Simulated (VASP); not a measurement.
Here is a VASP 6.6.1 calculation.

Contents of INCAR:

```
SYSTEM = SiC
PREC = Accurate ; ENCUT = 600
EDIFF = 1E-8 ; ISMEAR = 0
SIGMA = 0.01 ; LREAL = .FALSE.
LASPH = .TRUE. ; NELM = 120
ALGO = Normal ; ISIF = 2
LWAVE = .FALSE. ; LCHARG = .FALSE.
GGA = PE ; IBRION = 8
NSW = 1 ; LEPSILON = .TRUE.
GGA_COMPAT = .FALSE.
```

The input KPOINTS:

```
Automatic mesh
0
G
  10 10 10
  0 0 0
```

POSCAR

```
SiC
1.0
    0.0000000000      2.1898721209      2.1898721209
    2.1898721209      0.0000000000      2.1898721209
    2.1898721209      2.1898721209      0.0000000000
Si C
1 1
Direct
    0.0000000000      0.0000000000      0.0000000000
    0.2500000000      0.2500000000      0.2500000000
```

Potentials or basis: VASP PAW PBE potentials, release 64 (Si, C).

Run with:

```sh
$ cat potpaw_PBE.64/Si/POTCAR potpaw_PBE.64/C/POTCAR > POTCAR
$ mpirun -np 1 vasp_std > vasp.out
```

**Question.** What does it give for the electronic dielectric tensor (diagonal)?

**Answer.** 7.04.

**Question.** What does it give for the Born charges (mean of the diagonal)?

**Answer.** Si +2.68; C -2.68 e.

**Question.** What does it give for the highest phonon frequency at Γ, LO-TO splitting left out?

**Answer.** 775 cm⁻¹.

Electronic dielectric tensor:
```
7.04 0.00 0.00
0.00 7.04 0.00
0.00 0.00 7.04
```

Run time: the PBE phonon run behind this took 4.8 min of wall time on one MPI rank of Intel Xeon 8481C. The host was shared, so the time is rough.
